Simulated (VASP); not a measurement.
Input of a VASP 6.6.1 run:

Contents of INCAR:

```
PREC     = Accurate       # precision mode
ENCUT    = 600            # plane-wave cutoff, eV
EDIFF    = 1E-7           # SCF threshold, eV
ISMEAR   = 1              # smearing method
SIGMA    = 0.1            # smearing width, eV
LREAL    = F              # projectors in reciprocal space
LASPH    = T              # aspherical terms in the spheres
NELM     = 120            # most SCF steps
ALGO     = Normal         # electronic algorithm
ISIF     = 3              # what is computed and relaxed
LWAVE    = F              # write WAVECAR
LCHARG   = F              # write CHGCAR
GGA      = PE             # functional
IBRION   = 2              # ionic algorithm
NSW      = 80             # ionic steps
EDIFFG   = -0.01          # ionic threshold
PSTRESS  = 400.0        
GGA_COMPAT= F            
NELMIN   = 4
```

File KPOINTS:

```
regular mesh
0
Gamma
  10 10 10
```

POSCAR

```
TaN
1.0
    0.0000000000      2.1790000000      2.1790000000
    2.1790000000      0.0000000000      2.1790000000
    2.1790000000      2.1790000000      0.0000000000
Ta N
1 1
Direct
    0.5000000000      0.5000000000      0.5000000000
    0.0000000000      0.0000000000      0.0000000000
```

Potentials or basis: VASP PAW PBE potentials, release 64 (Ta_pv, N).

Launch:

```console
$ cat potpaw_PBE.64/Ta_pv/POTCAR potpaw_PBE.64/N/POTCAR > POTCAR
$ mpirun -np 1 vasp_std > vasp.out
```

(1) Estimate the relaxed volume.

(2) What does it give for the band gap on the k mesh?

(3) What does it give for the relaxed cell?

(4) Estimate the space group after relaxing (to 0.1 Å).

## Answers

(1) 9.79 Å³/atom.

(2) zero (bands 8 and 9 overlap by 4.52 eV).

(3) a = 3.025 Å, b = 3.025 Å, c = 3.025 Å, α = 60.00°, β = 60.00°, γ = 60.00°.

(4) Fm-3m (No. 225).

Caveat: the cell is relaxed towards a set pressure, so the run minimises the enthalpy, not the energy; the highest band is partly filled, so the run has too few bands; spin-orbit coupling is left out, which moves the levels of the heavy elements.

Cost: the PBE cell relaxation behind this (2 atoms in its input) took 74 s on one MPI rank of Intel Xeon 8481C. The host was shared, so the time is rough.
